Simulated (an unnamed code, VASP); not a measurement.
**One calculation of Ag, two programs**

File INCAR:

```
SYSTEM = Ag
PREC = Accurate
ENCUT = 520
EDIFF = 1E-7
ISMEAR = -1
SIGMA = 0.08
LREAL = .False.
LASPH = .True.
NELM = 60
ALGO = Normal
ISIF = 2
LWAVE = .False.
LCHARG = .False.
GGA = CA
NBANDS = 30
```

Contents of KPOINTS:

```
regular mesh
0
Gamma
  14 14 4
  0 0 0
```

The input POSCAR:

```
Ag
1.0
    2.9241795655      0.0000000000      0.0000000000
   -1.4620897828      2.5324137891      0.0000000000
    0.0000000000      0.0000000000     10.1315940382
Ag
4
Direct
    0.3333333333      0.6666666667      0.2500000000
    0.6666666667      0.3333333333      0.7500000000
    0.0000000000      0.0000000000      0.0000000000
    0.0000000000      0.0000000000      0.5000000000
```

Input for the unnamed code:

```yaml
crystal:
  lattice:
    - [2.9241795655, 0.0, 0.0]
    - [-1.4620897828, 2.5324137891, 0.0]
    - [0.0, 0.0, 10.1315940382]
  atoms:
    - { symbol: Ag, position: [0.3333333333, 0.6666666667, 0.25] }
    - { symbol: Ag, position: [0.6666666667, 0.3333333333, 0.75] }
    - { symbol: Ag, position: [0.0, 0.0, 0.0] }
    - { symbol: Ag, position: [0.0, 0.0, 0.5] }
kpoints:
  mp_grid: { grid: [14, 14, 4] }
  band_path:
    path:
      - [0.0, 0.0, 0.0]
      - [0.5, 0.0, 0.0]
      - [0.3333333333, 0.3333333333, 0.0]
      - [0.0, 0.0, 0.0]
      - [0.0, 0.0, 0.5]
      - [0.5, 0.0, 0.5]
      - [0.3333333333, 0.3333333333, 0.5]
      - [0.0, 0.0, 0.5]
      - [0.5, 0.0, 0.5]
    npoints: 5
scf:
  occupations: { method: fermi_dirac, width: 0.08 }
hamiltonian:
  xc: lda
  pseudopotentials: { kind: all_electron, lapw: { basis_error: 0.0005 } }
output:
  forces: true
  stress: true
  eigenvalues: true
```

Change from the starting cell: volume scaled by 1.04.

Alike in both runs: task single point; functional LDA; k mesh 14 × 14 × 4; occupations fermi-dirac, width 0.08 eV; no spin polarisation.

```csv
,VASP,unnamed code
version,VASP 6.6.1,unnamed code
potentials or method,"VASP PAW LDA potentials, release 64 (Ag), cutoff 520 eV","all-electron LAPW, scalar-relativistic"
```

VASP gave:

| Quantity | Value |
| --- | --- |
| pressure (GPa) | -13.3 |
| traceless stress, the component that is largest in VASP (GPa) | -1.92 |

What did the unnamed code give for the same quantities?

Pressure (GPa): -13.5; traceless stress, the component that is largest in VASP (GPa): -1.88.

LDA's correlation is that of Perdew and Zunger in VASP and of Perdew and Wang (1992) in the unnamed code. The unnamed code ran all-electron here, and VASP with PAW potentials.

Run times:

|  | unnamed code | VASP |
| --- | --- | --- |
| wall time | 67 s | not given |
| run on | 1 thread | 1 core |
| processor | Arm Neoverse V2 | Intel Xeon 8259CL |
| launch command | `dft run input.yaml --threads 1 --pin off --max-ram 6144MiB --backend cpu --events-out ev --progress --plain --runs-dir out` | `mpirun -np 1 vasp_std > vasp.out` |

Each run was timed once on a shared host, so it is rough. A run may also have computed things that aren't shown. The unnamed code was a development build. These times show the scale of the cost.
